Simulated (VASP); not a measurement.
## Hf4Si4HO16 (a cell with a defect): single point with LDA

The system is Hf4Si4HO16 (a cell with a defect).

```
Hf Si O H
1.0
     6.64653    0.00000    0.00000
     0.00000    6.64653    0.00000
     0.00000    0.00000    6.01473
Hf Si O H
4 4 16 1
Direct
  0.99841 0.00016 0.99116
  0.49133 0.51561 0.49616
  0.99774 0.50409 0.24087
  0.50239 0.99652 0.75207
  0.99501 0.49927 0.74290
  0.50053 0.98819 0.23485
  0.00205 0.99788 0.49467
  0.49656 0.49603 0.99311
  0.00854 0.81773 0.30986
  0.50184 0.31471 0.80623
  0.17949 0.49289 0.56035
  0.68268 0.98155 0.05714
  0.31293 0.01250 0.06788
  0.80961 0.50661 0.56192
  0.96933 0.18449 0.31695
  0.48651 0.68411 0.81478
  0.31487 0.48974 0.17842
  0.81715 0.99127 0.67611
  0.00529 0.68501 0.92279
  0.55211 0.18756 0.40563
  0.99152 0.31556 0.92585
  0.48887 0.82303 0.43085
  0.19054 0.01253 0.66900
  0.68036 0.50999 0.17422
  0.70262 0.20565 0.38866
```

```yaml
Program: VASP 6.6.1
Task: single point
Functional: LDA
Potentials_or_basis: VASP PAW LDA potentials, release 64 (Hf_pv, Si, O, H)
Cutoff: 520 eV
k_mesh: 1 × 1 × 1, shifted
Occupations: fermi-dirac, width 0.01 eV
Spin: no spin polarisation
Dipole_correction: no
Charge: 1
Further_INCAR_settings: ALGO = Normal; EDIFF = 1e-06; NBANDS = 94; NELECT = 152.0
```

The largest force is 0.542 eV/Å.

Forces on the atoms (eV/Å):
```
Hf   0.006 -0.087  0.006
Hf   0.073  0.049  0.007
Hf  -0.055  0.104 -0.009
Hf  -0.056 -0.011  0.022
Si   0.001  0.028  0.012
Si  -0.043  0.081  0.039
Si   0.015 -0.029  0.015
Si   0.013  0.003 -0.019
O   -0.052 -0.078 -0.209
O   -0.020 -0.059 -0.153
O    0.073  0.049 -0.236
O    0.063  0.065 -0.262
O   -0.069 -0.088 -0.242
O   -0.083 -0.054 -0.209
O   -0.047  0.060 -0.197
O    0.031  0.058 -0.258
O   -0.053  0.077  0.237
O   -0.040  0.052  0.210
O   -0.017  0.064  0.222
O   -0.466 -0.127  0.147
O    0.022 -0.053  0.225
O    0.042 -0.123  0.266
O    0.058 -0.053  0.209
O    0.077 -0.044  0.207
H    0.529  0.116 -0.028
```

Levels at points of the mesh, in eV from the Fermi level:
| k point | band 73 | band 74 | band 75 | band 76 | band 77 | band 78 | band 79 | band 80 |
| --- | --- | --- | --- | --- | --- | --- | --- | --- |
| (0.25, 0.25, 0.25) | -0.64 | -0.53 | -0.51 | -0.26 | 5.13 | 5.25 | 5.37 | 5.49 |

It used 200 s of CPU time on 1 thread of Intel Xeon 8481C, on a shared host.

Caveat: the cell carries a net charge on a neutralising background, which shifts energy and pressure; the cell is charged against a uniform background, so pressure and absolute levels hang on convention; spin-orbit coupling is left out, which moves the levels of the heavy elements.
